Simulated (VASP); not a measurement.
**Si3C: single point with PBE**

The system is Si3C.

```
CELL_PARAMETERS angstrom
2.74344 0.00000 0.00000
0.00000 2.74344 0.00000
0.00000 0.00000 7.75961
ATOMIC_POSITIONS crystal
Si 0.00000 0.00000 0.00000
Si 0.50000 0.50000 0.25000
Si 0.50000 0.50000 0.75000
C 0.00000 0.00000 0.50000
```

| Item | Value |
| --- | --- |
| Program | VASP 6.6.1 |
| Task | single point |
| Functional | PBE |
| Potentials or basis | VASP PAW PBE potentials, release 64 (Si, C) |
| Cutoff | 520 eV |
| k mesh | 6 × 6 × 2 |
| Occupations | gaussian, width 0.1 eV |
| Spin | no spin polarisation |
| Dipole correction | no |
| Further INCAR settings | ALGO = Normal; EDIFF = 1e-07; NBANDS = 16 |

```yaml
Pressure: -10.6 GPa
Largest_force: 1.034 eV/Å
Band_gap_on_the_k_mesh: zero (bands 8 and 9 overlap by 5.73 eV)
```

Forces on the atoms (eV/Å):
```
Si   0.000  0.000  0.000
Si   0.000  0.000  1.034
Si   0.000  0.000 -1.034
C    0.000  0.000  0.000
```

Stress tensor (GPa, compression positive):
```
 -6.99   0.00   0.00
  0.00  -6.99   0.00
  0.00   0.00 -17.92
```

Levels at points of the mesh, in eV from the Fermi level:
```tsv
k point	band 5	band 6	band 7	band 8	band 9	band 10	band 11	band 12
(0.00, 0.00, 0.00)	-4.56	1.66	1.66	3.39	4.16	4.16	4.23	5.18
(0.50, 0.00, 0.00)	-6.27	-5.66	-0.98	-0.58	0.05	0.50	2.66	5.95
(0.50, 0.50, 0.00)	-3.56	-2.53	-2.53	-2.36	-2.35	-2.35	-1.42	0.23
(0.00, 0.00, 0.50)	-0.62	-0.13	1.68	1.68	3.93	3.93	5.24	6.25
(0.50, 0.00, 0.50)	-4.97	-3.64	-3.60	-3.28	2.59	2.66	3.74	3.99
(0.50, 0.50, 0.50)	-3.76	-3.75	-3.75	-2.78	-0.42	-0.42	-0.25	0.21
```

Wall time 7.4 s on 1 thread of Intel(R) Xeon(R) 6975P-C (Granite Rapids), with other jobs on the host, peak memory 0.15 GiB.

Caveat: the k points lie up to 0.40 Å⁻¹ apart, too coarse for converged energies and pressures of a metal; forces of over 1 eV/Å act on the atoms, so gaps and moduli don't describe the material at rest.
